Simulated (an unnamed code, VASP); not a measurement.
One calculation of Al2Ru, two programs

```
Al Ru
1.0
     0.01744    4.01724    4.38508
     2.35663    0.01028    4.38508
     2.37407    4.02752    0.00000
Al Ru
4 2
Direct
  0.07970 0.42073 0.07785
  0.42073 0.07970 0.42172
  0.17030 0.82927 0.17215
  0.82927 0.17030 0.82828
  0.74988 0.74988 0.75012
  0.50012 0.50012 0.49988
```

Alike in both runs: task single point; functional PBEsol; k mesh 10 × 10 × 10; occupations gaussian, width 0.01 eV; no spin polarisation.

|  | VASP | unnamed code |
| --- | --- | --- |
| version | VASP 6.6.1 | unnamed code |
| potentials or method | VASP PAW PBE potentials, release 64 (Al, Ru_pv) | scalar-relativistic, plane waves, PAW |
| plane-wave cutoff (eV) | 520 | 420 |
| valence electrons in the cell | 40 | 44 |

```tsv
	VASP	unnamed code	unnamed code less VASP
gap on the k mesh at the Fermi level (eV)	0.09	0.09	0.000
least direct gap on the mesh (eV)	1.19	1.19	+0.001
pressure (GPa)	-1.5	-1.6	-0.10
traceless stress, the component that is largest in VASP (GPa)	-0.97	-0.94	+0.026
```

VASP's potentials were made for PBE, not for PBEsol. VASP's potentials hold 40 valence electrons a cell and the unnamed code's 44, so a difference there can come from the potentials and not from the codes.

Cost of the runs:

|  | VASP | unnamed code |
| --- | --- | --- |
| wall time | not given | 40 s |
| run on | 2 cores (one MPI rank each) | 1 thread |
| processor | AMD EPYC 7R43 (Zen 3) | Arm Neoverse V2 |
| launch command | `mpirun -np 2 vasp_std > vasp.out` | `dft run input.yaml --threads 1 --pin off --max-ram 2560MiB --backend cpu --events-out ev --progress --plain --runs-dir out` |

Each run was timed once on a host shared with other jobs, which can slow it. A run may also have computed things that aren't shown. The unnamed code was a development build. These times show the scale of the cost.
